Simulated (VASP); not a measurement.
# SbAu3S3 (P-6m2) in VASP: single point with PBE

Aim: the single point of SbAu3S3 with PBE.

All numbers are computed with VASP 6.6.1; they aren't measurements. Logs are shortened: lines on timing, memory, paths and dates and some standing lists are left out, and cuts for length are marked.

### 1 The cell of the first run

The structure is hexagonal, space group P-6m2 (No. 187). The conventional cell has a = 4.819 Å, b = 4.819 Å, c = 7.777 Å, α = 90.00°, β = 90.00°, γ = 120.00°. Within 3.3 Å of Sb (site symmetry -6m2) lie 5 S at 2.49 to 2.78 Å and 3 Au at 2.78 Å. Within 3.3 Å of S (site symmetry 3m) lie 1 Sb at 2.49 Å and 1 S at 2.80 Å and 6 Au at 3.12 Å. S (site symmetry -6m2) has 3 Sb at 2.78 Å and 5 Au at 2.78 to 3.89 Å and 6 S at 3.73 Å within 3.9 Å. Au (site symmetry -6m2) has 3 Sb at 2.78 Å and 9 S at 2.78 to 3.73 Å and 2 Au at 3.89 Å within 3.9 Å. Au (site symmetry -6m2) has 3 Au at 2.78 Å and 6 S at 3.12 Å within 3.7 Å. Within 3.7 Å of Au (site symmetry -6m2) lie 3 Au at 2.78 Å and 6 S at 3.12 Å.

The cell was generated, and may not be a known phase.

### 2 Single point, PBE

The input, INCAR:

```
ALGO     = Normal         # electronic algorithm
EDIFF    = 1E-6           # SCF threshold, eV
ENCUT    = 500            # plane-wave cutoff, eV
GGA      = PE             # functional
GGA_COMPAT= F            
ISIF     = 2              # what is computed and relaxed
ISMEAR   = 0              # smearing method
LASPH    = T              # aspherical terms in the spheres
LCHARG   = T              # write CHGCAR
LELF     = T              # ELF
LREAL    = F              # projectors in reciprocal space
LVHAR    = T            
LWAVE    = F              # write WAVECAR
NBANDS   = 37             # bands
NELM     = 120            # most SCF steps
PREC     = Accurate       # precision mode
SIGMA    = 0.15           # smearing width, eV
```

The input, KPOINTS:

```
k-points
0
Gamma
  3 3 2
```

The input, POSCAR:

```
SbAu3S3
1.0
    4.8187234375      0.0000000028      0.0000000000
   -2.4093617212      4.1731369093      0.0000000000
    0.0000000000      0.0000000000      7.7770236657
Sb S Au
1 3 3
Direct
    0.3333333333      0.6666666667      0.0000000000
    0.3333333333      0.6666666667      0.3197633676
    0.3333333333      0.6666666667      0.6802366324
    0.6666666667      0.3333333333      0.0000000000
    0.0000000000      0.0000000000      0.0000000000
    0.6666666667      0.3333333333      0.5000000000
    0.0000000000      0.0000000000      0.5000000000
```

Potentials or basis: VASP PAW PBE potentials, release 64 (Sb, S, Au).

The run is started by

```bash
$ cat potpaw_PBE.64/Sb/POTCAR potpaw_PBE.64/S/POTCAR potpaw_PBE.64/Au/POTCAR > POTCAR
$ mpirun -np 1 vasp_std > vasp.out
```

OUTCAR:

```text
EDIFF = 1E-6
   ENCUT = 500
   GGA = PE
   ISIF = 2
   ISMEAR = 0
   LASPH = T
   LREAL = F
   NELM = 120
   PREC = Accurate

 ion  position               nearest neighbor table
   1  0.333  0.667  0.000-   2 2.49   3 2.49   4 2.78   4 2.78   5 2.78   5 2.78   5 2.78   4 2.78

   2  0.333  0.667  0.320-   1 2.49   6 3.12   6 3.12   7 3.12   7 3.12   7 3.12   6 3.12
   3  0.333  0.667  0.680-   1 2.49   6 3.12   6 3.12   7 3.12   7 3.12   7 3.12   6 3.12
   4  0.667  0.333  0.000-   1 2.78   1 2.78   5 2.78   5 2.78   5 2.78   1 2.78
   5  0.000  0.000  0.000-   1 2.78   4 2.78   4 2.78   1 2.78   4 2.78   1 2.78
   6  0.667  0.333  0.500-   7 2.78   7 2.78   7 2.78   3 3.12   2 3.12   3 3.12   2 3.12   2 3.12
                             3 3.12
   7  0.000  0.000  0.500-   6 2.78   6 2.78   6 2.78   2 3.12   3 3.12   2 3.12   3 3.12   2 3.12
                             3 3.12

  LATTYP: Found a hexagonal cell.
 ALAT       =     4.8187234375
 C/A-ratio  =     1.6139178284

  Lattice vectors:

 A1 = (   4.8187234375,   0.0000000028,   0.0000000000)
 A2 = (  -2.4093617212,   4.1731369093,   0.0000000000)
 A3 = (   0.0000000000,   0.0000000000,   7.7770236657)

Analysis of symmetry for initial positions (statically):
=====================================================================
 Subroutine PRICEL returns:
 Original cell was already a primitive cell.

 Routine SETGRP: Setting up the symmetry group for a
 hexagonal supercell.

 Subroutine GETGRP returns: Found 12 space group operations
 (whereof 12 operations were pure point group operations)
 out of a pool of 24 trial point group operations.

The static configuration has the point symmetry D_3h.

Analysis of symmetry for dynamics (positions and initial velocities):
=====================================================================
 Subroutine PRICEL returns:
 Original cell was already a primitive cell.

 Routine SETGRP: Setting up the symmetry group for a
 hexagonal supercell.

 Subroutine GETGRP returns: Found 12 space group operations
 (whereof 12 operations were pure point group operations)
 out of a pool of 24 trial point group operations.

The dynamic configuration has the point symmetry D_3h.

 Subroutine INISYM returns: Found 12 space group operations
 (whereof 12 operations are pure point group operations),
 and found     1 'primitive' translations

----------------------------------------------------------------------------------------

                                     Primitive cell

  volume of cell :     156.3897

  direct lattice vectors                    reciprocal lattice vectors
     4.818723438  0.000000003  0.000000000     0.207523842  0.119813946  0.000000000
    -2.409361721  4.173136909  0.000000000    -0.000000000  0.239627892  0.000000000
     0.000000000  0.000000000  7.777023666     0.000000000  0.000000000  0.128583896

  length of vectors
     4.818723438  4.818723438  7.777023666     0.239627892  0.239627892  0.128583896

  position of ions in fractional coordinates (direct lattice)
     0.333333333  0.666666667  0.000000000
     0.333333333  0.666666667  0.319763368
     0.333333333  0.666666667  0.680236632
     0.666666667  0.333333333  0.000000000
     0.000000000  0.000000000  0.000000000
     0.666666667  0.333333333  0.500000000
     0.000000000  0.000000000  0.500000000

  ion indices of the primitive-cell ions
   primitive index   ion index
                 1           1
                 2           2
                 3           3
                 4           4
                 5           5
                 6           6
                 7           7

----------------------------------------------------------------------------------------

 KPOINTS: k-points

Automatic generation of k-mesh.
 Grid dimensions read from file:
 generate k-points for:    3    3    2

 Generating k-lattice:

  Cartesian coordinates                     Fractional coordinates (reciprocal lattice)
     0.069174614  0.039937982  0.000000000     0.333333333 -0.000000000  0.000000000
    -0.000000000  0.079875964  0.000000000     0.000000000  0.333333333  0.000000000
     0.000000000  0.000000000  0.064291948     0.000000000  0.000000000  0.500000000

  Length of vectors
     0.079875964  0.079875964  0.064291948

  Shift w.r.t. Gamma in fractional coordinates (k-lattice)
     0.000000000  0.000000000  0.000000000

 Subroutine IBZKPT returns following result:
 ===========================================

 Found      6 irreducible k-points:

 Following reciprocal coordinates:
            Coordinates               Weight
  0.000000  0.000000  0.000000      1.000000
  0.333333  0.000000  0.000000      6.000000
  0.333333  0.333333  0.000000      2.000000
  0.000000  0.000000  0.500000      1.000000
  0.333333  0.000000  0.500000      6.000000
  0.333333  0.333333  0.500000      2.000000
   k-points           NKPTS =      6   k-points in BZ     NKDIM =      6   number of bands    NBANDS=     37
   number of dos      NEDOS =    301   number of ions     NIONS =      7
   total plane-waves  NPLWV =  77760
   dimension x,y,z NGX =    36 NGY =   36 NGZ =   60
   dimension x,y,z NGXF=    72 NGYF=   72 NGZF=  120
   ions per type =               1   3   3
   NGX,Y,Z   is equivalent  to a cutoff of  12.42, 12.42, 12.83 a.u.
   NGXF,Y,Z  is equivalent  to a cutoff of  24.84, 24.84, 25.65 a.u.
 SYSTEM =  unknown system
   PREC   = accura    normal or accurate (medium, high low for compatibility)
   ISTART =      0    job   : 0-new  1-cont  2-samecut
   ICHARG =      2    charge: 1-file 2-atom 10-const
   ISPIN  =      1    spin polarized calculation?
   LNONCOLLINEAR =      F non collinear calculations
   LSORBIT =      F    spin-orbit coupling
   LASPH  =      T    aspherical Exc in radial PAW
   ENCUT  =  500.0 eV  36.75 Ry    6.06 a.u.   8.79  8.79 14.18*2*pi/ulx,y,z
   NELM   =    120;   NELMIN=  2; NELMDL= -5     # of ELM steps
   EDIFF  = 0.1E-05   stopping-criterion for ELM
   LREAL  =      F    real-space projection
   EDIFFG = 0.1E-04   stopping-criterion for IOM
   NSW    =      0    number of steps for IOM
   IBRION =     -1    ionic relax: 0-MD 1-quasi-New 2-CG
   NFREE  =      0    steps in history (QN), initial steepest desc. (CG)
   ISIF   =      2    stress and relaxation
   ISYM   =      2    0-nonsym 1-usesym 2-fastsym
   POTIM  = 0.5000    time-step for ionic-motion
   TEBEG  =    0.0;   TEEND  =   0.0 temperature during run
   PSTRESS=    0.0 pullay stress
   NELECT =      56.0000    total number of electrons
   NUPDOWN=      -1.0000    fix difference up-down
   EMIN   =  10.00;   EMAX   =-10.00  energy-range for DOS
   EFERMI =   0.00;   METHOD = LEGACY
   ISMEAR =     0;   SIGMA  =   0.15  broadening in eV -4-tet -1-fermi 0-gaus
   EFERMI_NEDOS =   21; number of points for ismear=-14 and -15
   IALGO  =     38    algorithm
   IMIX   =      4    mixing-type and parameters
     AMIX     =   0.40;   BMIX     =  1.00
     AMIX_MAG =   1.60;   BMIX_MAG =  1.00
  volume/ion in A,a.u.               =      22.34       150.77
  Fermi-wavevector in a.u.,A,eV,Ry     =   1.162523  2.196850 18.387720  1.351459
  Thomas-Fermi vector in A             =   2.299083
   LORBIT       =      0    0 simple, 1 ext, 2 COOP (PROOUT), +10 PAW based schemes
   GGA     = PE    functional components
   LHFCALC =     F    Hartree Fock is set to
   AEXX    =    0.0000 exact exchange contribution
   IVDW    =     0    specifies the selected vdW correction
   LEPSILON=     F    determine dielectric tensor
   LRPA    =     F    only Hartree local field effects (RPA)
 non-spin polarized calculation
 Gauss-broadening in eV      SIGMA  =   0.15
  energy-cutoff  :      500.00
  volume of cell :      156.39
 maximum number of plane-waves:      4012
 NGX is ok and might be reduce to    36
   NGX = 17   NGY = 17   NGZ = 29

 number of electron      55.9999994 magnetization

 Free energy of the ion-electron system (eV)
  ---------------------------------------------------
  ext. energy  EPLUGINS =         0.00000000
  ---------------------------------------------------
  free energy    TOTEN  =       -22.34113950 eV

  energy without entropy =      -22.26606486  energy(sigma->0) =      -22.30360218

 E-fermi :   5.3694     XC(G=0): -10.2086

 val. band max:        5.3504424821   @ k =   0.3333   0.0000   0.5000
 cond. band min:       5.4334578990   @ k =   0.3333   0.0000   0.0000
 fundamental gap:      0.0830154169
 Fermi energy:         5.3693951151

 k-point     1 :       0.0000    0.0000    0.0000
  band No.  band energies     occupation
      1      -8.8626      2.00000
      2      -7.0830      2.00000
      3      -6.5581      2.00000
      4      -3.1549      2.00000
      5      -1.0893      2.00000
      6      -1.0893      2.00000
[... 29 lines left out ...]
     36      10.7251      0.00000
     37      11.4509      0.00000

 k-point     2 :       0.3333    0.0000    0.0000
  band No.  band energies     occupation
      1      -8.2767      2.00000
      2      -7.1835      2.00000
      3      -6.5239      2.00000
      4      -4.3859      2.00000
      5      -0.4907      2.00000
      6      -0.1243      2.00000
[... 29 lines left out ...]
     36      11.5240      0.00000
     37      12.0499      0.00000

 k-point     3 :       0.3333    0.3333    0.0000
  band No.  band energies     occupation
      1      -7.7565      2.00000
      2      -7.4398      2.00000
      3      -6.5069      2.00000
      4      -4.5629      2.00000
      5      -1.8355      2.00000
      6       0.5648      2.00000
[... 29 lines left out ...]
     36      11.5529      0.00000
     37      12.1727      0.00000

 k-point     4 :       0.0000    0.0000    0.5000
  band No.  band energies     occupation
      1      -8.7646      2.00000
      2      -7.5194      2.00000
      3      -6.2539      2.00000
      4      -2.4388      2.00000
      5      -1.0840      2.00000
      6      -1.0840      2.00000
[... 29 lines left out ...]
     36      10.0680      0.00000
     37      10.5185      0.00000

 k-point     5 :       0.3333    0.0000    0.5000
  band No.  band energies     occupation
      1      -8.1302      2.00000
      2      -7.3910      2.00000
      3      -6.7071      2.00000
      4      -3.7056      2.00000
      5      -0.4964      2.00000
      6      -0.4887      2.00000
[... 29 lines left out ...]
     36      10.5094      0.00000
     37      11.1038      0.00000

 k-point     6 :       0.3333    0.3333    0.5000
  band No.  band energies     occupation
      1      -7.4388      2.00000
      2      -7.3321      2.00000
      3      -7.2620      2.00000
      4      -3.7902      2.00000
      5      -1.8200      2.00000
      6      -0.3907      2.00000
[... 29 lines left out ...]
     36      10.5680      0.00000
     37      11.3930      0.00000

------------------------ aborting loop because EDIFF is reached ----------------------------------------

  FORCE on cell =-STRESS in cart. coord.  units (eV):
  Direction    XX          YY          ZZ          XY          YZ          ZX
  --------------------------------------------------------------------------------------
  -------------------------------------------------------------------------------------
  Total       -0.6180026     -0.6180026      0.3755857      0.0000000      0.0000000     -0.0000000
  in kB       -6.3312986     -6.3312986      3.8477920      0.0000000      0.0000000     -0.0000000
  external PRESSURE =      -2.9382684 kB  Pullay stress =       0.0000000 kB

 VOLUME and BASIS-vectors are now :
 -----------------------------------------------------------------------------
  energy-cutoff  :      500.00
  volume of cell :      156.39
      direct lattice vectors                 reciprocal lattice vectors
     4.818723438  0.000000003  0.000000000     0.207523842  0.119813946  0.000000000
    -2.409361721  4.173136909  0.000000000    -0.000000000  0.239627892  0.000000000
     0.000000000  0.000000000  7.777023666     0.000000000  0.000000000  0.128583896

 POSITION                                       TOTAL-FORCE (eV/Angst)
 -----------------------------------------------------------------------------------
     -0.00000      2.78209      0.00000        -0.000000      0.000000      0.000000
     -0.00000      2.78209      2.48681        -0.000000     -0.000000     -0.072570
     -0.00000      2.78209      5.29022         0.000000     -0.000000      0.072570
      2.40936      1.39105      0.00000         0.000000      0.000000      0.000000
      0.00000      0.00000      0.00000        -0.000000      0.000000      0.000000
      2.40936      1.39105      3.88851         0.000000      0.000000      0.000000
      0.00000      0.00000      3.88851         0.000000      0.000000      0.000000
 -----------------------------------------------------------------------------------
    total drift:                                0.000000     -0.000000      0.000000

  FREE ENERGIE OF THE ION-ELECTRON SYSTEM (eV)
  ---------------------------------------------------
  free  energy   TOTEN  =       -22.3411394956 eV

  energy  without entropy=      -22.2660648595  energy(sigma->0) =      -22.30360218
```

It took 34 s on 1 thread of Intel Xeon 8481C, shared host; peak memory 0.27 GiB.

Results:

```yaml
Free_energy: -22.3411 eV
Pressure: -0.3 GPa
Largest_force: 0.073 eV/Å
Band_gap_on_the_k_mesh: zero (bands 28 and 29 overlap by 1.21 eV)
```

Forces on the atoms (eV/Å):
```
Sb   0.000  0.000  0.000
S    0.000  0.000 -0.073
S    0.000  0.000  0.073
S    0.000  0.000  0.000
Au   0.000  0.000  0.000
Au   0.000  0.000  0.000
Au   0.000  0.000  0.000
```

Levels at points of the mesh, in eV from the Fermi level:
```
           k point  band 25  band 26  band 27  band 28  band 29  band 30  band 31  band 32
(0.00, 0.00, 0.00)    -1.12    -1.12    -1.07    -0.38    -0.38     0.60     0.60     0.96
(0.00, 0.00, 0.50)    -1.00    -0.84    -0.54    -0.54    -0.45     0.78     0.78     1.72
```

Caveat: the k points lie up to 0.50 Å⁻¹ apart, too coarse for converged energies and pressures of a metal; spin-orbit coupling is left out, which moves the levels of the heavy elements.

The gap in the log of VASP goes by the Fermi energy; the results here count the filled bands.